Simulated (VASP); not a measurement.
# B3P2 (Pn-3m) in VASP: relaxation of cell and atoms with PBE

Aim: the relaxation of cell and atoms of B3P2 with PBE.

All numbers are computed with VASP 6.6.1; they aren't measurements. Logs are shortened: lines on timing, memory, paths and dates and some standing lists are left out, and cuts for length are marked.

### Step 1. The cell of the first run

The structure is cubic, space group Pn-3m (No. 224). Conventional cell: a = 4.955 Å, b = 4.955 Å, c = 4.955 Å, α = 90.00°, β = 90.00°, γ = 90.00°. Within 2.8 Å of B (site symmetry -42m) lie 4 P at 2.15 Å and 4 B at 2.48 Å. P (site symmetry -3m) has 6 B at 2.15 Å within 2.8 Å.

The cell was generated, and may not be a known phase.

### Step 2. Relaxation of cell and atoms, PBE

Contents of INCAR:

```
SYSTEM = B3P2
  PREC = Accurate
  ENCUT = 500
  EDIFF = 1E-7
  ISMEAR = 0
  SIGMA = 0.2
  LREAL = .False.
  LASPH = .True.
  NELM = 120
  ALGO = Normal
  ISIF = 3
  LWAVE = .False.
  LCHARG = .False.
  GGA = PE
  IBRION = 2
  NSW = 36
  EDIFFG = -0.08
  GGA_COMPAT = .False.
  NELMIN = 4
```

Contents of KPOINTS:

```
regular mesh
0
Gamma
  3 3 3
  0 0 0
```

Contents of POSCAR:

```
B3P2
1.0
    4.9554218000      0.0000000000      0.0000000000
    0.0000000000      4.9554218000      0.0000000000
    0.0000000000      0.0000000000      4.9554218000
B P
6 4
Direct
    0.0000000000      0.5000000000      0.5000000000
    0.5000000000      0.0000000000      0.5000000000
    0.5000000000      0.5000000000      0.0000000000
    0.5000000000      0.0000000000      0.0000000000
    0.0000000000      0.5000000000      0.0000000000
    0.0000000000      0.0000000000      0.5000000000
    0.7500000000      0.7500000000      0.7500000000
    0.2500000000      0.2500000000      0.7500000000
    0.2500000000      0.7500000000      0.2500000000
    0.7500000000      0.2500000000      0.2500000000
```

Potentials or basis: VASP PAW PBE potentials, release 64 (B, P).

Run with:

```console
cat potpaw_PBE.64/B/POTCAR potpaw_PBE.64/P/POTCAR > POTCAR
mpirun -np 1 vasp_std > vasp.out
```

OUTCAR:

```text
SYSTEM = B3P2
   PREC = Accurate
   ENCUT = 500
   EDIFF = 1E-7
   ISMEAR = 0
   LREAL = .False.
   LASPH = .True.
   NELM = 120
   ISIF = 3
   GGA = PE
   IBRION = 2
   NSW = 36
   EDIFFG = -0.08
   NELMIN = 4

 ion  position               nearest neighbor table
   1  0.000  0.500  0.500-   7 2.15   8 2.15   9 2.15  10 2.15
   2  0.500  0.000  0.500-   7 2.15   8 2.15   9 2.15  10 2.15
   3  0.500  0.500  0.000-   7 2.15   8 2.15   9 2.15  10 2.15
   4  0.500  0.000  0.000-   7 2.15   8 2.15   9 2.15  10 2.15
   5  0.000  0.500  0.000-   7 2.15   8 2.15   9 2.15  10 2.15
   6  0.000  0.000  0.500-   7 2.15   8 2.15   9 2.15  10 2.15
   7  0.750  0.750  0.750-   1 2.15   2 2.15   3 2.15   4 2.15   5 2.15   6 2.15
   8  0.250  0.250  0.750-   1 2.15   2 2.15   3 2.15   4 2.15   5 2.15   6 2.15
   9  0.250  0.750  0.250-   1 2.15   2 2.15   3 2.15   4 2.15   5 2.15   6 2.15
  10  0.750  0.250  0.250-   1 2.15   2 2.15   3 2.15   4 2.15   5 2.15   6 2.15

  LATTYP: Found a simple cubic cell.
 ALAT       =     4.9554218000

  Lattice vectors:

 A1 = (   4.9554218000,   0.0000000000,   0.0000000000)
 A2 = (   0.0000000000,   4.9554218000,   0.0000000000)
 A3 = (   0.0000000000,   0.0000000000,   4.9554218000)

Analysis of symmetry for initial positions (statically):
=====================================================================
 Subroutine PRICEL returns:
 Original cell was already a primitive cell.

 Routine SETGRP: Setting up the symmetry group for a
 simple cubic supercell.

 Subroutine GETGRP returns: Found 48 space group operations
 (whereof 24 operations were pure point group operations)
 out of a pool of 48 trial point group operations.

The static configuration has the point symmetry T_d .
 The point group associated with its full space group is O_h .

Analysis of symmetry for dynamics (positions and initial velocities):
=====================================================================
 Subroutine PRICEL returns:
 Original cell was already a primitive cell.

 Routine SETGRP: Setting up the symmetry group for a
 simple cubic supercell.

 Subroutine GETGRP returns: Found 48 space group operations
 (whereof 24 operations were pure point group operations)
 out of a pool of 48 trial point group operations.

The dynamic configuration has the point symmetry T_d .
 The point group associated with its full space group is O_h .

 Subroutine INISYM returns: Found 48 space group operations
 (whereof 24 operations are pure point group operations),
 and found     1 'primitive' translations

----------------------------------------------------------------------------------------

                                     Primitive cell

  volume of cell :     121.6864

  direct lattice vectors                    reciprocal lattice vectors
     4.955421800  0.000000000  0.000000000     0.201799169  0.000000000  0.000000000
     0.000000000  4.955421800  0.000000000     0.000000000  0.201799169  0.000000000
     0.000000000  0.000000000  4.955421800     0.000000000  0.000000000  0.201799169

  length of vectors
     4.955421800  4.955421800  4.955421800     0.201799169  0.201799169  0.201799169

  position of ions in fractional coordinates (direct lattice)
     0.000000000  0.500000000  0.500000000
     0.500000000  0.000000000  0.500000000
     0.500000000  0.500000000  0.000000000
     0.500000000  0.000000000  0.000000000
     0.000000000  0.500000000  0.000000000
     0.000000000  0.000000000  0.500000000
     0.750000000  0.750000000  0.750000000
     0.250000000  0.250000000  0.750000000
     0.250000000  0.750000000  0.250000000
     0.750000000  0.250000000  0.250000000

  ion indices of the primitive-cell ions
   primitive index   ion index
                 1           1
                 2           2
                 3           3
                 4           4
                 5           5
                 6           6
                 7           7
                 8           8
                 9           9
                10          10

----------------------------------------------------------------------------------------

 KPOINTS: regular mesh

Automatic generation of k-mesh.
 Grid dimensions read from file:
 generate k-points for:    3    3    3

 Generating k-lattice:

  Cartesian coordinates                     Fractional coordinates (reciprocal lattice)
     0.067266390  0.000000000  0.000000000     0.333333333  0.000000000  0.000000000
     0.000000000  0.067266390  0.000000000     0.000000000  0.333333333  0.000000000
     0.000000000  0.000000000  0.067266390     0.000000000  0.000000000  0.333333333

  Length of vectors
     0.067266390  0.067266390  0.067266390

  Shift w.r.t. Gamma in fractional coordinates (k-lattice)
     0.000000000  0.000000000  0.000000000

 Subroutine IBZKPT returns following result:
 ===========================================

 Found      4 irreducible k-points:

 Following reciprocal coordinates:
            Coordinates               Weight
  0.000000  0.000000  0.000000      1.000000
  0.333333  0.000000  0.000000      6.000000
  0.333333  0.333333  0.000000     12.000000
  0.333333  0.333333  0.333333      8.000000
   k-points           NKPTS =      4   k-points in BZ     NKDIM =      4   number of bands    NBANDS=     25
   number of dos      NEDOS =    301   number of ions     NIONS =     10
   total plane-waves  NPLWV =  46656
   dimension x,y,z NGX =    36 NGY =   36 NGZ =   36
   dimension x,y,z NGXF=    72 NGYF=   72 NGZF=   72
   ions per type =               6   4
   NGX,Y,Z   is equivalent  to a cutoff of  12.08, 12.08, 12.08 a.u.
   NGXF,Y,Z  is equivalent  to a cutoff of  24.15, 24.15, 24.15 a.u.
 SYSTEM =  B3P2
   PREC   = accura    normal or accurate (medium, high low for compatibility)
   ISTART =      0    job   : 0-new  1-cont  2-samecut
   ICHARG =      2    charge: 1-file 2-atom 10-const
   ISPIN  =      1    spin polarized calculation?
   LNONCOLLINEAR =      F non collinear calculations
   LSORBIT =      F    spin-orbit coupling
   LASPH  =      T    aspherical Exc in radial PAW
   ENCUT  =  500.0 eV  36.75 Ry    6.06 a.u.   9.03  9.03  9.03*2*pi/ulx,y,z
   NELM   =    120;   NELMIN=  4; NELMDL= -5     # of ELM steps
   EDIFF  = 0.1E-06   stopping-criterion for ELM
   LREAL  =      F    real-space projection
   EDIFFG = -.8E-01   stopping-criterion for IOM
   NSW    =     36    number of steps for IOM
   IBRION =      2    ionic relax: 0-MD 1-quasi-New 2-CG
   NFREE  =      1    steps in history (QN), initial steepest desc. (CG)
   ISIF   =      3    stress and relaxation
   ISYM   =      2    0-nonsym 1-usesym 2-fastsym
   POTIM  = 0.5000    time-step for ionic-motion
   TEBEG  =    0.0;   TEEND  =   0.0 temperature during run
   PSTRESS=    0.0 pullay stress
   NELECT =      38.0000    total number of electrons
   NUPDOWN=      -1.0000    fix difference up-down
   EMIN   =  10.00;   EMAX   =-10.00  energy-range for DOS
   EFERMI =   0.00;   METHOD = LEGACY
   ISMEAR =     0;   SIGMA  =   0.20  broadening in eV -4-tet -1-fermi 0-gaus
   EFERMI_NEDOS =   21; number of points for ismear=-14 and -15
   IALGO  =     38    algorithm
   IMIX   =      4    mixing-type and parameters
     AMIX     =   0.40;   BMIX     =  1.00
     AMIX_MAG =   1.60;   BMIX_MAG =  1.00
  volume/ion in A,a.u.               =      12.17        82.12
  Fermi-wavevector in a.u.,A,eV,Ry     =   1.110679  2.098880 16.784267  1.233609
  Thomas-Fermi vector in A             =   2.247234
   LORBIT       =      0    0 simple, 1 ext, 2 COOP (PROOUT), +10 PAW based schemes
   GGA     = PE    functional components
   LHFCALC =     F    Hartree Fock is set to
   AEXX    =    0.0000 exact exchange contribution
   IVDW    =     0    specifies the selected vdW correction
   LEPSILON=     F    determine dielectric tensor
   LRPA    =     F    only Hartree local field effects (RPA)
 conjugate gradient relaxation of ions
 non-spin polarized calculation
 Gauss-broadening in eV      SIGMA  =   0.20
  energy-cutoff  :      500.00
  volume of cell :      121.69
 maximum number of plane-waves:      3109
   NGX = 19   NGY = 19   NGZ = 19

--------------------------------------- Ionic step        1  -------------------------------------------

 number of electron      38.0000004 magnetization

 Free energy of the ion-electron system (eV)
  ---------------------------------------------------
  ext. energy  EPLUGINS =         0.00000000
  ---------------------------------------------------
  free energy    TOTEN  =       -52.47074423 eV

  energy without entropy =      -52.39768923  energy(sigma->0) =      -52.43421673

------------------------ aborting loop because EDIFF is reached ----------------------------------------

  FORCE on cell =-STRESS in cart. coord.  units (eV):
  Direction    XX          YY          ZZ          XY          YZ          ZX
  --------------------------------------------------------------------------------------
  -------------------------------------------------------------------------------------
  Total      -11.1614581    -11.1614581    -11.1614581      0.0000000     -0.0000000      0.0000000
  in kB     -146.9567830   -146.9567830   -146.9567830      0.0000000     -0.0000000      0.0000000
  external PRESSURE =    -146.9567830 kB  Pullay stress =       0.0000000 kB
[... 73 lines left out ...]
  energy  without entropy=      -53.1473878692  energy(sigma->0) =      -53.18867119

--------------------------------------- Ionic step        3  -------------------------------------------

 number of electron      38.0000008 magnetization

 Free energy of the ion-electron system (eV)
  ---------------------------------------------------
  ext. energy  EPLUGINS =         0.00000000
  ---------------------------------------------------
  free energy    TOTEN  =       -53.25499161 eV

  energy without entropy =      -53.17675278  energy(sigma->0) =      -53.21587220

 E-fermi :   8.3969     XC(G=0): -11.1991

 val. band max:        8.3683158268   @ k =   0.3333   0.3333   0.3333
 cond. band min:       8.4828462356   @ k =   0.0000   0.0000   0.0000
 fundamental gap:      0.1145304088
 Fermi energy:         8.3968716274

 k-point     1 :       0.0000    0.0000    0.0000
  band No.  band energies     occupation
      1      -8.4790      2.00000
      2      -4.0019      2.00000
      3      -4.0019      2.00000
      4      -4.0019      2.00000
      5      -2.9178      2.00000
      6      -2.9178      2.00000
[... 138 lines left out ...]
  FREE ENERGIE OF THE ION-ELECTRON SYSTEM (eV)
  ---------------------------------------------------
  free  energy   TOTEN  =       -53.2549916095 eV

  energy  without entropy=      -53.1767527831  energy(sigma->0) =      -53.21587220

 reached required accuracy - stopping structural energy minimisation
```

It took 66 s on 1 thread of Intel Xeon 8481C, shared host; peak memory 0.2 GiB.

What came out:

```yaml
Free_energy: -53.2550 eV
Relaxed_volume: 10.56 Å³/atom
Relaxed_cell: a = 4.727 Å, b = 4.727 Å, c = 4.727 Å, α = 90.00°, β = 90.00°, γ = 90.00°
Space_group_after_relaxing_to_0.1_Å: Pn-3m (No. 224)
Energy_gained_by_relaxing: 78.4 meV/atom
Ionic_steps: 3
Pressure_after_relaxing: 0.1 GPa
Band_gap_on_the_k_mesh: zero (bands 19 and 20 overlap by 0.56 eV)
```

Step by step:
```
step  energy change (eV)  largest force (eV/Å)  pressure (GPa)  volume (Å³)
   1              0.0000                0.0000          -14.70       121.69
   2             -0.7592                0.0000            3.08       103.07
   3             -0.7842                0.0000            0.12       105.63
```

Final structure:
```
CELL_PARAMETERS angstrom
4.72713 0.00000 0.00000
0.00000 4.72713 0.00000
0.00000 0.00000 4.72713
ATOMIC_POSITIONS crystal
B 0.00000 0.50000 0.50000
B 0.50000 0.00000 0.50000
B 0.50000 0.50000 0.00000
B 0.50000 0.00000 0.00000
B 0.00000 0.50000 0.00000
B 0.00000 0.00000 0.50000
P 0.75000 0.75000 0.75000
P 0.25000 0.25000 0.75000
P 0.25000 0.75000 0.25000
P 0.75000 0.25000 0.25000
```

Levels at points of the mesh, in eV from the Fermi level:
| k point | band 17 | band 18 | band 19 | band 20 | band 21 | band 22 |
| --- | --- | --- | --- | --- | --- | --- |
| (0.00, 0.00, 0.00) | -1.53 | -1.53 | -0.58 | -0.58 | -0.58 | 0.09 |

Caveat: the k points lie up to 0.44 Å⁻¹ apart in the final cell, too coarse for converged energies and pressures of a metal; semilocal functionals underestimate gaps, and a narrow one can read as zero.

The gap in the log of VASP goes by the Fermi energy; the results here count the filled bands.